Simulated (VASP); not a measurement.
Set up this calculation in VASP 6.6.1, as the native input.

- Task: single point
- Functional: LDA
- Potentials or basis: VASP PAW LDA potentials, release 64 (Pb_d, Se)
- Cutoff: 500 eV
- k mesh: 10 × 10 × 10
- Occupations: gaussian, width 0.01 eV
- Spin: non-collinear spin, zero start, spin-orbit coupling
- Starting moments: [[0.0, 0.0, 0.0], [0.0, 0.0, 0.0]] μB
- Dipole correction: no
- Further INCAR settings: ALGO = Normal; EDIFF = 1e-06; NBANDS = 32

The structure of PbSe lies in POSCAR:

```
PbSe
1.0
    0.0000000000      3.0852500000      3.0852500000
    3.0852500000      0.0000000000      3.0852500000
    3.0852500000      3.0852500000      0.0000000000
Pb Se
1 1
Direct
    0.0000000000      0.0000000000      0.0000000000
    0.5000000000      0.5000000000      0.5000000000
```

One way to write it, as run:

INCAR

```
PREC = Accurate
ENCUT = 500
EDIFF = 1E-6
ISMEAR = 0
SIGMA = 0.01
LREAL = False
LASPH = True
NELM = 200
ALGO = Normal
ISIF = 2
LWAVE = False
LCHARG = False
MAGMOM = 0 0 0 0 0 0
LORBIT = 11
LSORBIT = True
GGA_COMPAT = False
LORBMOM = True
NBANDS = 32
```

KPOINTS

```
regular mesh
0
Gamma
  10 10 10
```

Potentials or basis: VASP PAW LDA potentials, release 64 (Pb_d, Se).

Run with:

```sh
$ cat potpaw_LDA.64/Pb_d/POTCAR potpaw_LDA.64/Se/POTCAR > POTCAR
$ mpirun -np 1 vasp_ncl > vasp.out
```

It gave:

| Quantity | Value |
| --- | --- |
| Pressure | -3.3 GPa |
| Net moment | 0.00 μB per cell |
| Valence electrons inside the program's atomic spheres | Pb 11.86; Se 3.79 |

Caveat: the cell stands under tension.

It took 3.8 min on 1 thread of Oxide Virtual Turin-like Processor, with other jobs on the host, peak memory 0.28 GiB.
